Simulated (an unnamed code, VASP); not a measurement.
MoS2: VASP beside the unnamed code

```xyz
6
Lattice="3.1102 0.0000 0.0000 -1.5551 2.6935 0.0000 0.0000 0.0000 12.9474" Properties=species:S:1:pos:R:3 pbc="T T T"
Mo    0.0000    1.7957    3.2369
Mo    1.5551    0.8978    9.7105
S     0.0000    1.7957    8.1050
S     1.5551    0.8978    1.6313
S     0.0000    1.7957   11.3161
S     1.5551    0.8978    4.8424
```

Alike in both runs: task single point; functional PBEsol; k mesh 12 × 12 × 2; no spin polarisation.

|  | VASP | unnamed code |
| --- | --- | --- |
| version | VASP 6.6.1 | unnamed code |
| potentials or method | VASP PAW PBE potentials, release 64 (Mo_sv, S) | scalar-relativistic, plane waves, PAW |
| plane-wave cutoff (eV) | 520 | 420 |
| occupations | methfessel-paxton of order 1, width 0.166 eV | cold, width 0.2 eV |
| valence electrons in the cell | 52 | 52 |

```tsv
	VASP	unnamed code	unnamed code less VASP
gap on the k mesh at the Fermi level (eV)	1.15	1.14	-0.013
least direct gap on the mesh (eV)	1.93	1.92	-0.004
pressure (GPa)	-1.8	-1.8	0.00
traceless stress, the component that is largest in VASP (GPa)	-4.75	-4.70	+0.043
rms of the force components (eV/Å)	0.306	0.307	+0.0002
```

VASP's potentials were made for PBE, not for PBEsol. Atom by atom the forces differ by 0.000 eV/Å (rms over components).

Cost of the runs:

|  | VASP | unnamed code |
| --- | --- | --- |
| wall time | not given | 3 s |
| run on | 1 core | 2 threads |
| processor | Intel Xeon Platinum 8488C (Sapphire Rapids) | AMD EPYC 7R43 (Zen 3) |
| launch command | `mpirun -np 1 vasp_std > vasp.out` | `dft run input.yaml --threads 2 --pin off --max-ram 4096MiB --backend cpu --events-out ev --progress --plain --runs-dir out` |

Each run was timed once on a host shared with other jobs, which can slow it. A run may also have computed things that aren't shown. The unnamed code was a development build. These times show the scale of the cost.
